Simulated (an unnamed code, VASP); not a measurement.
AlN: VASP beside the unnamed code

```xyz
2
Lattice="4.5220 0.0000 0.0000 -2.2610 3.9162 0.0000 0.0000 0.0000 3.3749" Properties=species:S:1:pos:R:3 pbc="T T T"
Al    0.0000    0.0000    1.6875
N     0.0000    0.0000    0.0000
```

Alike in both runs: task relaxation of cell and atoms; functional PBE; k mesh 6 × 6 × 8; occupations gaussian, width 0.02 eV; no spin polarisation.

```csv
,VASP,unnamed code
version,VASP 6.6.1,unnamed code
potentials or method,"VASP PAW PBE potentials, release 64 (Al, N), cutoff 600 eV","scalar-relativistic, plane waves, PAW"
valence electrons in the cell,8,8
```

```tsv
	VASP	unnamed code	unnamed code less VASP
gap on the k mesh at the Fermi level, each at its own relaxed structure (eV)	1.36	1.47	+0.118
relaxed volume (Å³/atom)	37.28	39.59	+2.310
relaxed cell length with the largest relative difference (Å)	5.050	5.204	+0.1547
```

One of these differences is far larger than is usual between the two programs; its cause wasn't traced.

Noted on VASP's run: the volume moved by over 15 %.

Run times:

- unnamed code: 42 s of wall time on 1 thread of an Intel Xeon at 2.7 GHz, started by `dft run input.yaml --threads 1 --pin off --max-ram 2560MiB --backend cpu --events-out ev --progress --plain --runs-dir out`.

Each time is that of a single run on a host shared with other jobs, which can slow it. The unnamed code's time covers its whole relaxation, of 16 steps. The unnamed code was a development build. These times show the scale of the cost.
